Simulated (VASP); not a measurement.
Wanted: the native input for a VASP 6.6.1 run.

```
Task                               : single point
Functional                         : HSE06
Potentials or basis                : VASP PAW PBE potentials, release 64 (C, O)
Cutoff                             : 520 eV
k mesh                             : 4 × 4 × 2
Occupations                        : methfessel-paxton, width 0.5 eV
Spin                               : no spin polarisation
Dipole correction                  : no
Grid for exact exchange (PRECFOCK) : Fast
Further INCAR settings             : ALGO = Normal; EDIFF = 1e-07; NBANDS = 25
Share of exact exchange            : 0.25
Screening parameter                : 0.2079 1/Å
```

The system is CO2.

```
CELL_PARAMETERS angstrom
2.64290 -2.37988 0.00000
2.64290 2.37988 0.00000
0.00000 0.00000 6.42703
ATOMIC_POSITIONS crystal
C 0.00000 0.00000 0.00000
C 0.50000 0.50000 0.50000
O 0.80373 0.19627 0.89287
O 0.19627 0.80373 0.10713
O 0.69627 0.30373 0.39287
O 0.30373 0.69627 0.60713
```

One way to write it, as run:

POSCAR

```
CO2
1.0
    2.6429049853     -2.3798751837      0.0000000000
    2.6429049853      2.3798751837      0.0000000000
    0.0000000000      0.0000000000      6.4270279489
C O
2 4
Direct
    0.0000000000      0.0000000000      0.0000000000
    0.5000000000      0.5000000000      0.5000000000
    0.8037318635      0.1962681365      0.8928652631
    0.1962681365      0.8037318635      0.1071347369
    0.6962681365      0.3037318635      0.3928652631
    0.3037318635      0.6962681365      0.6071347369
```

INCAR.step1

```
  ALGO = Normal
  EDIFF = 1E-5
  ENCUT = 520
  GGA = PE
  ISIF = 2
  ISMEAR = 1
  LASPH = True
  LREAL = False
  LWAVE = True
  NBANDS = 25
  NELM = 80
  PREC = Accurate
  SIGMA = 0.5
```

INCAR.step2

```
  ALGO = Normal
  EDIFF = 1E-7
  ENCUT = 520
  GGA = PE
  HFSCREEN = 0.2079
  ISIF = 2
  ISMEAR = 1
  ISTART = 1
  LASPH = True
  LCHARG = True
  LELF = True
  LHFCALC = True
  LREAL = False
  LVHAR = True
  LWAVE = False
  NBANDS = 25
  NELM = 80
  PREC = Accurate
  PRECFOCK = Fast
  SIGMA = 0.5
```

KPOINTS

```
k-points
0
Gamma
  4 4 2
```

Potentials or basis: VASP PAW PBE potentials, release 64 (C, O).

Command:

```bash
$ cat potpaw_PBE.64/C/POTCAR potpaw_PBE.64/O/POTCAR > POTCAR
$ cp INCAR.step1 INCAR
$ mpirun -np 1 vasp_std > vasp.out
$ cp INCAR.step2 INCAR
$ mpirun -np 1 vasp_std > vasp.out
```

Results of the run:

```yaml
Pressure: 1.8 GPa
Largest_force: 0.085 eV/Å
Band_gap_on_the_k_mesh: 8.34 eV (least direct gap 9.04 eV)
```

Caveat: the k points lie up to 0.49 Å⁻¹ apart; this functional lacks dispersion, which holds the molecules together, so the pressure and a relaxed volume are unreliable; the PAW data sets were made with another functional, which shifts forces and pressure a little.

Wall time 12 min on 1 thread of Intel(R) Xeon(R) Platinum 8259CL CPU @ 2.50GHz (Skylake/Cascade Lake), with other jobs on the host, peak memory 0.29 GiB.
